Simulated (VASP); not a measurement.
# TaBAsS2 (an interface model): single point with PBE+D3(BJ)

The system is TaBAsS2 (an interface model).

```
S Ta B As
1.0
     3.37514    0.00000    0.00000
    -1.68757    2.92296    0.00000
     0.00000    0.00000   21.32000
S Ta B As
2 1 1 1
Direct
  0.66667 0.33333 0.35354
  0.66667 0.33333 0.49860
  0.33333 0.66667 0.42608
  0.33333 0.66667 0.64801
  0.00000 0.00000 0.64507
```

```
Program             : VASP 6.6.1
Task                : single point
Functional          : PBE
Dispersion          : D3(BJ)
Potentials or basis : VASP PAW PBE potentials, release 64 (S, Ta_pv, B, As)
Cutoff              : 420 eV
k mesh              : 12 × 12 × 1
Occupations         : gaussian, width 0.04 eV
Spin                : no spin polarisation
```

| Property | Result |
| --- | --- |
| Largest force | 0.006 eV/Å |
| Band gap on the k mesh | zero (an odd number of electrons rules out a gap without spin polarisation) |
| Dispersion energy per atom | -0.279 eV |

Forces on the atoms (eV/Å):
```
S    0.000  0.000 -0.006
S    0.000  0.000  0.006
Ta   0.000  0.000  0.000
B    0.000  0.000  0.004
As   0.000  0.000 -0.004
```

Levels at points of the mesh, in eV from the Fermi level:
```
           k point  band 12  band 13  band 14  band 15  band 16  band 17  band 18  band 19
(0.00, 0.00, 0.00)    -1.47    -1.36    -1.36    -1.27     1.13     3.09     3.09     3.25
(0.50, 0.00, 0.00)    -2.99    -1.70    -1.44    -0.86    -0.26     1.72     2.70     3.39
```

It took 2.8 min on 1 thread of Intel(R) Xeon(R) Processor (Emerald Rapids), on a shared host, peak memory 0.33 GiB.

Caveat: spin-orbit coupling is left out, which moves the levels of the heavy elements; an odd number of electrons without spin polarisation forces a metal; a magnetic or distorted state may lie lower.
